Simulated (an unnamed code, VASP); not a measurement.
# Y: VASP beside the unnamed code

File INCAR:

```
SYSTEM = Y
ALGO = Normal
EDIFF = 1E-6
ENCUT = 520
GGA = PE
ISIF = 2
ISMEAR = -1
LASPH = .TRUE.
LCHARG = .FALSE.
LREAL = .FALSE.
LWAVE = .FALSE.
NBANDS = 18
NELM = 80
PREC = Accurate
SIGMA = 0.05
```

The input KPOINTS:

```
k-points
0
G
  14 14 7
  0 0 0
```

The input POSCAR:

```
Y
1.0
    3.5926706514      0.0000000000      0.0000000000
   -1.7963353257      3.1113440515      0.0000000000
    0.0000000000      0.0000000000      5.5913585112
Y
2
Direct
    0.3333333333      0.6666666667      0.2500000000
    0.6666666667      0.3333333333      0.7500000000
```

Input for the unnamed code:

```yaml
crystal:
  lattice:
    - [3.5926706514, 0.0, 0.0]
    - [-1.7963353257, 3.1113440515, 0.0]
    - [0.0, 0.0, 5.5913585112]
  atoms:
    - { symbol: "Y", position: [0.3333333333, 0.6666666667, 0.25] }
    - { symbol: "Y", position: [0.6666666667, 0.3333333333, 0.75] }
kpoints:
  mp_grid: { grid: [14, 14, 7] }
scf:
  occupations: { method: fermi_dirac, width: 0.05 }
hamiltonian:
  xc: pbe
  pseudopotentials: { kind: all_electron, lapw: { basis_error: 0.001 } }
output:
  forces: true
  stress: true
  eigenvalues: true
  populations: true
```

Change from the starting cell: volume scaled by 0.95, LAPW.

Alike in both runs: task single point; functional PBE; k mesh 14 × 14 × 7; occupations fermi-dirac, width 0.05 eV; no spin polarisation.

|  | VASP | unnamed code |
| --- | --- | --- |
| version | VASP 6.6.1 | unnamed code |
| potentials or method | VASP PAW PBE potentials, release 64 (Y_sv), cutoff 520 eV | all-electron LAPW, scalar-relativistic |

|  | VASP | unnamed code | unnamed code less VASP |
| --- | --- | --- | --- |
| pressure (GPa) | 2.1 | 2.3 | +0.13 |

The unnamed code ran all-electron here, and VASP with PAW potentials.

Cost of the runs:

- unnamed code: 16 s of wall time on 1 thread of an Arm Neoverse V2, started by `dft run input.yaml --threads 1 --pin off --max-ram 2048MiB --backend cpu --events-out ev --progress --plain --runs-dir out`.

Each run was timed once on a shared host, so it is rough. A run may also have computed things that aren't shown. The unnamed code was a development build.
